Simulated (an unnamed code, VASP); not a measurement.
# H8Os: VASP beside the unnamed code

The input INCAR:

```
  ALGO = Normal
  EDIFF = 1E-6
  ENCUT = 420
  GGA = PE
  GGA_COMPAT = F
  ISIF = 2
  ISMEAR = 0
  LASPH = T
  LCHARG = F
  LMAXMIX = 4
  LNONCOLLINEAR = T
  LORBIT = 11
  LORBMOM = T
  LREAL = F
  LSORBIT = T
  LWAVE = F
  MAGMOM = 0 0 0 0 0 0 0 0 0 0 0 0 0 0 0 0 0 0 0 0 0 0 0 0 0 0 0
  NBANDS = 43
  NELM = 200
  NELMDL = -8
  PREC = Accurate
  SIGMA = 0.01
```

Contents of KPOINTS:

```
k-points
0
Gamma
  1 1 1
```

POSCAR

```
H8Os
1.0
   12.3400000000      0.0000000000      0.0000000000
    0.0000000000     12.3400000000      0.0000000000
    0.0000000000      0.0000000000     10.2700000000
Os H
1 8
Direct
    0.4998144200      0.4998144200      0.5373739000
    0.6349611000      0.4998128000      0.5622794500
    0.4998160500      0.6349611000      0.5622794500
    0.3646677500      0.4998160500      0.5622794500
    0.4998128000      0.3646677500      0.5622794500
    0.5713201000      0.5713184800      0.4381694300
    0.4283103700      0.5713201000      0.4381694300
    0.4283087500      0.4283103700      0.4381694300
    0.5713184800      0.4283087500      0.4381694300
```

Input for the unnamed code:

```yaml
crystal:
  lattice:
    - [12.34, 0.0, 0.0]
    - [0.0, 12.34, 0.0]
    - [0.0, 0.0, 10.27]
  atoms:
    - { symbol: Os, position: [0.49981442, 0.49981442, 0.5373739] }
    - { symbol: H, position: [0.6349611, 0.4998128, 0.56227945] }
    - { symbol: H, position: [0.49981605, 0.6349611, 0.56227945] }
    - { symbol: H, position: [0.36466775, 0.49981605, 0.56227945] }
    - { symbol: H, position: [0.4998128, 0.36466775, 0.56227945] }
    - { symbol: H, position: [0.5713201, 0.57131848, 0.43816943] }
    - { symbol: H, position: [0.42831037, 0.5713201, 0.43816943] }
    - { symbol: H, position: [0.42830875, 0.42831037, 0.43816943] }
    - { symbol: H, position: [0.57131848, 0.42830875, 0.43816943] }
basis:
  ecutwfc: 420
  ecutrho_ratio: 4
kpoints:
  mp_grid: { grid: [1, 1, 1] }
hamiltonian:
  xc: pbe
scf:
  occupations: { method: gaussian, width: 0.01 }
output:
  forces: true
  eigenvalues: true
  populations: true
  write_density: true
  write_potential: true
  elf: true
  volumetric_format: npy
magnetization:
  noncollinear: true
  spin_orbit: true
```

Alike in both runs: task single point; functional PBE; k mesh 1 × 1 × 1; occupations gaussian, width 0.01 eV; non-collinear spin, spin-orbit coupling.

|  | VASP | unnamed code |
| --- | --- | --- |
| version | VASP 6.6.1 | unnamed code |
| potentials or method | VASP PAW PBE potentials, release 64 (Os_sv_GW, H) | plane waves, PAW |
| plane-wave cutoff (eV) | 420 | 420 |
| valence electrons in the cell | 24 | 24 |

The unnamed code gave:

```
rms of the force components (eV/Å) : 0.128
```

What did VASP give for the same quantities?

rms of the force components (eV/Å): 0.113.

Atom by atom the forces differ by 0.015 eV/Å (rms over components). The unnamed code's warnings: structure snapped to symmetry, xc potential rough in thin density.

Cost of the runs:

- unnamed code: 20 s of wall time on 2 threads of an Arm Neoverse V1, started by `dft run input.yaml --threads 2 --pin off --max-ram 5120MiB --backend cpu --events-out ev --progress --plain --runs-dir out`.

Each time is that of a single run on a shared host, so it is rough. A time includes anything else that the run computed. The unnamed code was a development build.
